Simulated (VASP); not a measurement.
AlRu:

```xyz
2
Lattice="2.9318 0.0000 0.0000 0.0000 2.9318 0.0000 0.0000 0.0000 2.9916" Properties=species:S:1:pos:R:3 pbc="T T T"
Al    0.0000    0.0000    0.0000
Ru    1.4659    1.4659    1.4958
```

This cell differs from its parent crystal: equal xx and yy strain of -2 %.

Base run:

- Program: VASP 6.6.1
- Functional: PBEsol
- Potentials or basis: VASP PAW PBE potentials, release 64 (Al, Ru_pv)
- Cutoff: 400 eV
- k mesh: 12 × 12 × 12
- Occupations: fermi-dirac, width 0.05 eV
- Spin: no spin polarisation

Its results: band gap on the k mesh zero (an odd number of electrons rules out a gap without spin polarisation); pressure 5.4 GPa.

**Question.** The run is repeated on the same cell with these changes: cutoff from 400 eV to 500 eV; further incar settings from ALGO = Normal; EDIFF = 1e-08; NBANDS = 16 to ALGO = Normal; EDIFF = 1e-06; NBANDS = 16. What comes out?

**Answer.** Band gap on the k mesh zero (an odd number of electrons rules out a gap without spin polarisation); pressure 5.8 GPa.

Caveats: the cell stands under pressure; the PAW data sets were made with another functional, which shifts forces and pressure a little.

Two timed runs behind this (inputs of 2 atoms) needed 39 s of wall time each, on one MPI rank of Intel Xeon (Emerald Rapids) or Intel Xeon 8481C. Of these: PBEsol single point, 39 s. Launch command: `mpirun -np 1 vasp_std > vasp.out`. The hosts were shared with other jobs.
